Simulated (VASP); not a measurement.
# TaN (P6_3/mmc) in VASP: notebook

The runs below take TaN through single point, with r2SCAN+U.

Program: VASP 6.6.1. These are calculated values, not measurements. Logs are shortened: lines on timing, memory, paths and dates and some standing lists are left out, and cuts for length are marked.

## Step 1: The cell of the first run

It takes space group P6_3/mmc (No. 194, hexagonal). The conventional cell has a = 3.048 Å, b = 3.048 Å, c = 4.918 Å, α = 90.00°, β = 90.00°, γ = 120.00°. Ta (site symmetry -3m) has 6 N at 2.15 Å and 2 Ta at 2.46 Å within 2.8 Å. Within 2.8 Å of N (site symmetry -6m2) lie 6 Ta at 2.15 Å.

## Step 2: Single point, r2SCAN+U, collinear spin

File POSCAR:

```
TaN
1.0
    3.0480018400      0.0000000000      0.0000000000
   -1.5240009200      2.6396470300      0.0000000000
    0.0000000000      0.0000000000      4.9179997800
Ta N
2 2
Direct
    0.0000000000      0.0000000000      0.0000000000
    0.0000000000      0.0000000000      0.5000000000
    0.3333333333      0.6666666667      0.2500000000
    0.6666666667      0.3333333333      0.7500000000
```

File INCAR.step1:

```
SYSTEM = TaN
PREC = Accurate
ENCUT = 770
ISMEAR = 0
SIGMA = 0.05
LREAL = .FALSE.
LASPH = .TRUE.
NELM = 200
ISPIN = 2
MAGMOM = 0.26 -0.26 0 0
LMAXMIX = 4
LDAU = .TRUE.
LDAUTYPE = 2
LDAUL = 2 -1
LDAUU = 4 0
LDAUJ = 0 0
NBANDS = 30
GGA = PE
ALGO = Normal
EDIFF = 1E-5
LWAVE = .TRUE.
LCHARG = .FALSE.
GGA_COMPAT = .FALSE.
```

File INCAR.step2:

```
SYSTEM = TaN
PREC = Accurate
ENCUT = 770
EDIFF = 1E-6
ISMEAR = 0
SIGMA = 0.05
LREAL = .FALSE.
LASPH = .TRUE.
NELM = 200
ALGO = Normal
ISIF = 2
LWAVE = .FALSE.
LCHARG = .TRUE.
ISPIN = 2
MAGMOM = 0.26 -0.26 0 0
LORBIT = 11
LMAXMIX = 4
LDAU = .TRUE.
LDAUTYPE = 2
LDAUL = 2 -1
LDAUU = 4 0
LDAUJ = 0 0
LDAUPRINT = 1
METAGGA = R2SCAN
LMIXTAU = .TRUE.
LELF = .TRUE.
LVHAR = .TRUE.
NBANDS = 30
ISTART = 1
GGA_COMPAT = .FALSE.
```

File KPOINTS:

```
Automatic mesh
0
G
  7 7 4
  0 0 0
```

Potentials or basis: VASP PAW PBE potentials, release 64 (Ta_sv_GW, N).

Run with:

```sh
$ cat potpaw_PBE.64/Ta_sv_GW/POTCAR potpaw_PBE.64/N/POTCAR > POTCAR
$ cp INCAR.step1 INCAR
$ mpirun -np 1 vasp_std > vasp.out
$ cp INCAR.step2 INCAR
$ mpirun -np 1 vasp_std > vasp.out
```

OUTCAR:

```text
SYSTEM = TaN
   PREC = Accurate
   ENCUT = 770
   EDIFF = 1E-6
   ISMEAR = 0
   LREAL = .FALSE.
   LASPH = .TRUE.
   NELM = 200
   ISIF = 2
   ISPIN = 2
   LORBIT = 11
   METAGGA = R2SCAN
   ISTART = 1

 ion  position               nearest neighbor table
   1  0.000  0.000  0.000-   3 2.15   4 2.15   4 2.15   3 2.15   4 2.15   3 2.15   2 2.46   2 2.46

   2  0.000  0.000  0.500-   3 2.15   4 2.15   4 2.15   3 2.15   4 2.15   3 2.15   1 2.46   1 2.46

   3  0.333  0.667  0.250-   1 2.15   2 2.15   1 2.15   2 2.15   1 2.15   2 2.15
   4  0.667  0.333  0.750-   1 2.15   2 2.15   1 2.15   2 2.15   1 2.15   2 2.15

  LATTYP: Found a hexagonal cell.
 ALAT       =     3.0480018400
 C/A-ratio  =     1.6135160142

  Lattice vectors:

 A1 = (   3.0480018400,   0.0000000000,   0.0000000000)
 A2 = (  -1.5240009200,   2.6396470300,   0.0000000000)
 A3 = (   0.0000000000,   0.0000000000,   4.9179997800)

Analysis of symmetry for initial positions (statically):
=====================================================================
 Subroutine PRICEL returns:
 Original cell was already a primitive cell.

 Routine SETGRP: Setting up the symmetry group for a
 hexagonal supercell.

 Subroutine GETGRP returns: Found 24 space group operations
 (whereof 12 operations were pure point group operations)
 out of a pool of 24 trial point group operations.

The static configuration has the point symmetry D_3d.
 The point group associated with its full space group is D_6h.

Analysis of symmetry for dynamics (positions and initial velocities):
=====================================================================
 Subroutine PRICEL returns:
 Original cell was already a primitive cell.

 Routine SETGRP: Setting up the symmetry group for a
 hexagonal supercell.

 Subroutine GETGRP returns: Found 24 space group operations
 (whereof 12 operations were pure point group operations)
 out of a pool of 24 trial point group operations.

The dynamic configuration has the point symmetry D_3d.
 The point group associated with its full space group is D_6h.

Analysis of structural, dynamic, and magnetic symmetry:
=====================================================================
 Subroutine PRICEL returns:
 Original cell was already a primitive cell.

 Routine SETGRP: Setting up the symmetry group for a
 hexagonal supercell.

 Subroutine GETGRP returns: Found 24 space group operations
 (whereof 12 operations were pure point group operations)
 out of a pool of 24 trial point group operations.

The overall configuration has the point symmetry D_3d.
 The point group associated with its full space group is D_6h.

 Subroutine INISYM returns: Found 24 space group operations
 (whereof 12 operations are pure point group operations),
 and found     1 'primitive' translations

----------------------------------------------------------------------------------------

                                     Primitive cell

  volume of cell :      39.5685

  direct lattice vectors                    reciprocal lattice vectors
     3.048001840  0.000000000  0.000000000     0.328083791  0.189419265  0.000000000
    -1.524000920  2.639647030  0.000000000     0.000000000  0.378838530  0.000000000
     0.000000000  0.000000000  4.917999780     0.000000000  0.000000000  0.203334698

  length of vectors
     3.048001840  3.048001845  4.917999780     0.378838530  0.378838530  0.203334698

  position of ions in fractional coordinates (direct lattice)
     0.000000000  0.000000000  0.000000000
     0.000000000  0.000000000  0.500000000
     0.333333333  0.666666667  0.250000000
     0.666666667  0.333333333  0.750000000

  ion indices of the primitive-cell ions
   primitive index   ion index
                 1           1
                 2           2
                 3           3
                 4           4

[... 108 lines left out ...]
  volume of cell :       39.57
 maximum number of plane-waves:      1940
 NGX is ok and might be reduce to    28

 number of electron      35.9999999 magnetization      -0.0000000

atom =   1  type =  1  l = 2

 onsite density matrix

spin component  1

  0.2065  0.0000  0.0000  0.0140  0.0000
  0.0000  0.2409  0.0000 -0.0000  0.0140
  0.0000  0.0000  0.3913  0.0000  0.0000
  0.0140 -0.0000  0.0000  0.2409  0.0000
  0.0000  0.0140  0.0000  0.0000  0.2065

spin component  2

  0.2065  0.0000  0.0000  0.0140  0.0000
  0.0000  0.2409  0.0000 -0.0000  0.0140
  0.0000  0.0000  0.3913  0.0000  0.0000
  0.0140 -0.0000  0.0000  0.2409  0.0000
  0.0000  0.0140  0.0000  0.0000  0.2065

 occupancies and eigenvectors

  o =  0.2015  v =  0.9419  0.0000  0.0000 -0.3359 -0.0000  0.0000  0.0000  0.0000  0.0000  0.0000      0.0000  0.0000  0.0000  0.0000  0.0000  0.0000  0.0000  0.0000  0.0000  0.0000
  o =  0.2015  v =  0.0000 -0.3359 -0.0000 -0.0000  0.9419  0.0000  0.0000  0.0000  0.0000  0.0000      0.0000  0.0000  0.0000  0.0000  0.0000  0.0000  0.0000  0.0000  0.0000  0.0000
  o =  0.2015  v =  0.0000  0.0000  0.0000  0.0000  0.0000  0.9419  0.0000  0.0000 -0.3359 -0.0000      0.0000  0.0000  0.0000  0.0000  0.0000  0.0000  0.0000  0.0000  0.0000  0.0000
  o =  0.2015  v =  0.0000  0.0000  0.0000  0.0000  0.0000  0.0000 -0.3359 -0.0000 -0.0000  0.9419      0.0000  0.0000  0.0000  0.0000  0.0000  0.0000  0.0000  0.0000  0.0000  0.0000
  o =  0.2459  v = -0.3359  0.0000 -0.0000 -0.9419  0.0000  0.0000  0.0000  0.0000  0.0000  0.0000      0.0000  0.0000  0.0000  0.0000  0.0000  0.0000  0.0000  0.0000  0.0000  0.0000
  o =  0.2459  v =  0.0000  0.9419 -0.0000  0.0000  0.3359  0.0000  0.0000  0.0000  0.0000  0.0000      0.0000  0.0000  0.0000  0.0000  0.0000  0.0000  0.0000  0.0000  0.0000  0.0000
  o =  0.2459  v =  0.0000  0.0000  0.0000  0.0000  0.0000 -0.3359  0.0000 -0.0000 -0.9419  0.0000      0.0000  0.0000  0.0000  0.0000  0.0000  0.0000  0.0000  0.0000  0.0000  0.0000
  o =  0.2459  v =  0.0000  0.0000  0.0000  0.0000  0.0000  0.0000  0.9419 -0.0000  0.0000  0.3359      0.0000  0.0000  0.0000  0.0000  0.0000  0.0000  0.0000  0.0000  0.0000  0.0000
  o =  0.3913  v = -0.0000 -0.0000 -1.0000  0.0000 -0.0000  0.0000  0.0000  0.0000  0.0000  0.0000      0.0000  0.0000  0.0000  0.0000  0.0000  0.0000  0.0000  0.0000  0.0000  0.0000
  o =  0.3913  v =  0.0000  0.0000  0.0000  0.0000  0.0000 -0.0000 -0.0000 -1.0000 -0.0000 -0.0000      0.0000  0.0000  0.0000  0.0000  0.0000  0.0000  0.0000  0.0000  0.0000  0.0000

atom =   2  type =  1  l = 2

 onsite density matrix

spin component  1

  0.2065 -0.0000  0.0000 -0.0140  0.0000
 -0.0000  0.2409 -0.0000 -0.0000 -0.0140
  0.0000 -0.0000  0.3913  0.0000  0.0000
 -0.0140 -0.0000  0.0000  0.2409 -0.0000
  0.0000 -0.0140  0.0000 -0.0000  0.2065

spin component  2

  0.2065 -0.0000  0.0000 -0.0140  0.0000
 -0.0000  0.2409 -0.0000 -0.0000 -0.0140
  0.0000 -0.0000  0.3913  0.0000  0.0000
 -0.0140 -0.0000  0.0000  0.2409 -0.0000
  0.0000 -0.0140  0.0000 -0.0000  0.2065

 occupancies and eigenvectors

  o =  0.2015  v =  0.0000  0.0000  0.0000  0.0000  0.0000  0.9419  0.0000 -0.0000  0.3359  0.0000      0.0000  0.0000  0.0000  0.0000  0.0000  0.0000  0.0000  0.0000  0.0000  0.0000
  o =  0.2015  v =  0.0000  0.0000  0.0000  0.0000  0.0000 -0.0000  0.3359 -0.0000 -0.0000  0.9419      0.0000  0.0000  0.0000  0.0000  0.0000  0.0000  0.0000  0.0000  0.0000  0.0000
  o =  0.2015  v =  0.9419  0.0000 -0.0000  0.3359  0.0000  0.0000  0.0000  0.0000  0.0000  0.0000      0.0000  0.0000  0.0000  0.0000  0.0000  0.0000  0.0000  0.0000  0.0000  0.0000
  o =  0.2015  v = -0.0000  0.3359 -0.0000 -0.0000  0.9419  0.0000  0.0000  0.0000  0.0000  0.0000      0.0000  0.0000  0.0000  0.0000  0.0000  0.0000  0.0000  0.0000  0.0000  0.0000
  o =  0.2459  v =  0.0000  0.0000  0.0000  0.0000  0.0000 -0.3359 -0.0000 -0.0000  0.9419  0.0000      0.0000  0.0000  0.0000  0.0000  0.0000  0.0000  0.0000  0.0000  0.0000  0.0000
  o =  0.2459  v =  0.0000  0.0000  0.0000  0.0000  0.0000 -0.0000  0.9419  0.0000  0.0000 -0.3359      0.0000  0.0000  0.0000  0.0000  0.0000  0.0000  0.0000  0.0000  0.0000  0.0000
  o =  0.2459  v = -0.3359 -0.0000 -0.0000  0.9419  0.0000  0.0000  0.0000  0.0000  0.0000  0.0000      0.0000  0.0000  0.0000  0.0000  0.0000  0.0000  0.0000  0.0000  0.0000  0.0000
  o =  0.2459  v = -0.0000  0.9419  0.0000  0.0000 -0.3359  0.0000  0.0000  0.0000  0.0000  0.0000      0.0000  0.0000  0.0000  0.0000  0.0000  0.0000  0.0000  0.0000  0.0000  0.0000
  o =  0.3913  v =  0.0000  0.0000  0.0000  0.0000  0.0000  0.0000 -0.0000  1.0000  0.0000  0.0000      0.0000  0.0000  0.0000  0.0000  0.0000  0.0000  0.0000  0.0000  0.0000  0.0000
  o =  0.3913  v =  0.0000 -0.0000  1.0000  0.0000  0.0000  0.0000  0.0000  0.0000  0.0000  0.0000      0.0000  0.0000  0.0000  0.0000  0.0000  0.0000  0.0000  0.0000  0.0000  0.0000

 number of electron      35.9999999 magnetization       0.0000000

 Free energy of the ion-electron system (eV)
  ---------------------------------------------------
  ext. energy  EPLUGINS =         0.00000000
  ---------------------------------------------------
  free energy    TOTEN  =      -114.67970714 eV

  energy without entropy =     -114.67801457  energy(sigma->0) =     -114.67886085

 E-fermi :  15.1528     XC(G=0): -15.1018

 val. band max:       15.1454168089   @ k =   0.4286   0.1429   0.2500
 cond. band min:      15.2673198197   @ k =   0.0000   0.0000   0.5000
 fundamental gap:      0.1219030108
 Fermi energy:        15.1528381884

 spin component 1

 k-point     1 :       0.0000    0.0000    0.0000
  band No.  band energies     occupation
      1     -56.7363      1.00000
      2     -56.4165      1.00000
      3     -24.2551      1.00000
      4     -22.3963      1.00000
      5     -22.3963      1.00000
      6     -22.0188      1.00000
[... 781 lines left out ...]
     29      26.2688      0.00000
     30      26.2688      0.00000
 Fermi energy:        15.1528381884

 spin component 2

 k-point     1 :       0.0000    0.0000    0.0000
  band No.  band energies     occupation
      1     -56.7363      1.00000
      2     -56.4165      1.00000
      3     -24.2551      1.00000
      4     -22.3963      1.00000
      5     -22.3963      1.00000
      6     -22.0188      1.00000
[... 781 lines left out ...]
     29      26.2688      0.00000
     30      26.2688      0.00000

------------------------ aborting loop because EDIFF is reached ----------------------------------------

  FORCE on cell =-STRESS in cart. coord.  units (eV):
  Direction    XX          YY          ZZ          XY          YZ          ZX
  --------------------------------------------------------------------------------------
  -------------------------------------------------------------------------------------
  Total       10.1960198     10.1960198     32.0009614      0.0000000      0.0000000      0.0000000
  in kB      412.8494069    412.8494087   1295.7583651      0.0000000      0.0000000      0.0000000
  external PRESSURE =     707.1523936 kB  Pullay stress =       0.0000000 kB

 VOLUME and BASIS-vectors are now :
 -----------------------------------------------------------------------------
  energy-cutoff  :      770.00
  volume of cell :       39.57
      direct lattice vectors                 reciprocal lattice vectors
     3.048001840  0.000000000  0.000000000     0.328083791  0.189419265  0.000000000
    -1.524000920  2.639647030  0.000000000     0.000000000  0.378838530  0.000000000
     0.000000000  0.000000000  4.917999780     0.000000000  0.000000000  0.203334698

 POSITION                                       TOTAL-FORCE (eV/Angst)
 -----------------------------------------------------------------------------------
      0.00000      0.00000      0.00000        -0.000000      0.000000      0.000000
      0.00000      0.00000      2.45900        -0.000000      0.000000      0.000000
     -0.00000      1.75976      1.22950        -0.000000     -0.000000     -0.000000
      1.52400      0.87988      3.68850         0.000000      0.000000      0.000000
 -----------------------------------------------------------------------------------
    total drift:                                0.000000     -0.000000     -0.000000

  FREE ENERGIE OF THE ION-ELECTRON SYSTEM (eV)
  ---------------------------------------------------
  free  energy   TOTEN  =      -114.6797071392 eV

  energy  without entropy=     -114.6780145704  energy(sigma->0) =     -114.67886085

 total charge

# of ion       s       p       d       f       tot
--------------------------------------------------
    1        2.750   6.074   2.521   0.174  11.519
    2        2.750   6.074   2.521   0.174  11.519
    3        1.248   2.628   0.000   0.000   3.876
    4        1.248   2.628   0.000   0.000   3.876
--------------------------------------------------
tot          7.996  17.404   5.043   0.349  30.791

 magnetization (x)

# of ion       s       p       d       f       tot
--------------------------------------------------
    1        0.000  -0.000   0.000   0.000   0.000
    2       -0.000   0.000  -0.000  -0.000  -0.000
    3        0.000   0.000   0.000   0.000   0.000
    4        0.000   0.000   0.000   0.000   0.000
--------------------------------------------------
tot          0.000   0.000   0.000   0.000   0.000
```

Run time: 2.8 min. Hardware: 1 thread of Intel Xeon 6975P-C (Granite Rapids), shared host; peak memory 0.29 GiB.

What came out:

```yaml
Free_energy: -114.6797 eV
Pressure: 70.7 GPa
Band_gap_on_the_k_mesh: zero (filled and empty bands overlap)
Net_moment: 0.00 μB per cell
Valence_electrons_inside_the_program's_atomic_spheres: Ta 11.52; N 3.88
```

Stress tensor (GPa, compression positive):
```
 41.28   0.00   0.00
  0.00  41.28   0.00
  0.00   0.00 129.58
```

Eigenvalues of the final occupation matrices:
```csv
site,spin,trace,eigenvalues
site 1 d,1,1.29,0.20 0.20 0.25 0.25 0.39
site 1 d,2,1.29,0.20 0.20 0.25 0.25 0.39
site 2 d,1,1.29,0.20 0.20 0.25 0.25 0.39
site 2 d,2,1.29,0.20 0.20 0.25 0.25 0.39
```

Caveat: the stress differs along the axes, from 41 to 130 GPa; the PAW data sets were made with another functional, which shifts forces and pressure a little; spin-orbit coupling is left out, which moves the levels of the heavy elements.

## Step 3: Single point, r2SCAN+U, collinear spin

POSCAR is that of step 2.

File INCAR.step1:

```
  PREC = Accurate
  ENCUT = 770
  ISMEAR = 0
  SIGMA = 0.05
  LREAL = False
  LASPH = True
  NELM = 200
  ISPIN = 2
  MAGMOM = 0.25 -0.25 0 0
  LMAXMIX = 4
  LDAU = True
  LDAUTYPE = 2
  LDAUL = 2 -1
  LDAUU = 4 0
  LDAUJ = 0 0
  NBANDS = 30
  GGA = PE
  ALGO = Normal
  EDIFF = 1E-5
  LWAVE = True
  LCHARG = False
  GGA_COMPAT = False
```

File INCAR.step2:

```
  PREC = Accurate
  ENCUT = 770
  EDIFF = 1E-6
  ISMEAR = 0
  SIGMA = 0.05
  LREAL = False
  LASPH = True
  NELM = 200
  ALGO = Normal
  ISIF = 2
  LWAVE = False
  LCHARG = True
  ISPIN = 2
  MAGMOM = 0.25 -0.25 0 0
  LORBIT = 11
  LMAXMIX = 4
  LDAU = True
  LDAUTYPE = 2
  LDAUL = 2 -1
  LDAUU = 4 0
  LDAUJ = 0 0
  LDAUPRINT = 1
  METAGGA = R2SCAN
  LMIXTAU = True
  LELF = True
  LVHAR = True
  NBANDS = 30
  ISTART = 1
  GGA_COMPAT = False
```

File KPOINTS:

```
regular mesh
0
Gamma
  7 7 4
```

Potentials or basis: VASP PAW PBE potentials, release 64 (Ta_sv_GW, N).

Run with:

```sh
$ cat potpaw_PBE.64/Ta_sv_GW/POTCAR potpaw_PBE.64/N/POTCAR > POTCAR
$ cp INCAR.step1 INCAR
$ mpirun -np 1 vasp_std > vasp.out
$ cp INCAR.step2 INCAR
$ mpirun -np 1 vasp_std > vasp.out
```

Run time: 3.2 min. Hardware: 1 thread of Intel Xeon 6975P-C (Granite Rapids), shared host; peak memory 0.29 GiB.

The run converged. Its results:

```
Free energy                                           : -114.6797 eV
Pressure                                              : 70.7 GPa
Band gap on the k mesh                                : zero (filled and empty bands overlap)
Net moment                                            : 0.00 μB per cell
Valence electrons inside the program's atomic spheres : Ta 11.52; N 3.88
```

Stress tensor (GPa, compression positive):
```
 41.28   0.00   0.00
  0.00  41.28   0.00
  0.00   0.00 129.58
```

Levels at points of the mesh, in eV from the Fermi level:
Spin up:
```tsv
k point	band 15	band 16	band 17	band 18	band 19	band 20	band 21	band 22
(0.00, 0.00, 0.00)	-4.38	-4.38	-4.36	-1.77	-1.77	-0.40	-0.40	2.63
(0.00, 0.00, 0.50)	-6.91	-6.91	-0.50	-0.50	0.11	0.11	0.11	0.11
```
Spin down:
| k point | band 16 | band 17 | band 18 | band 19 | band 20 | band 21 |
| --- | --- | --- | --- | --- | --- | --- |
| (0.00, 0.00, 0.00) | -4.38 | -4.36 | -1.77 | -1.77 | -0.40 | -0.40 |
| (0.00, 0.00, 0.50) | -6.91 | -0.50 | -0.50 | 0.11 | 0.11 | 0.11 |

Eigenvalues of the final occupation matrices:
| site | spin | trace | eigenvalues |
| --- | --- | --- | --- |
| site 1 d | 1 | 1.29 | 0.20 0.20 0.25 0.25 0.39 |
| site 1 d | 2 | 1.29 | 0.20 0.20 0.25 0.25 0.39 |
| site 2 d | 1 | 1.29 | 0.20 0.20 0.25 0.25 0.39 |
| site 2 d | 2 | 1.29 | 0.20 0.20 0.25 0.25 0.39 |

Caveat: the stress differs along the axes, from 41 to 130 GPa; the PAW data sets were made with another functional, which shifts forces and pressure a little; spin-orbit coupling is left out, which moves the levels of the heavy elements.

The gap in the log of VASP goes by the Fermi energy; the results here count the filled bands.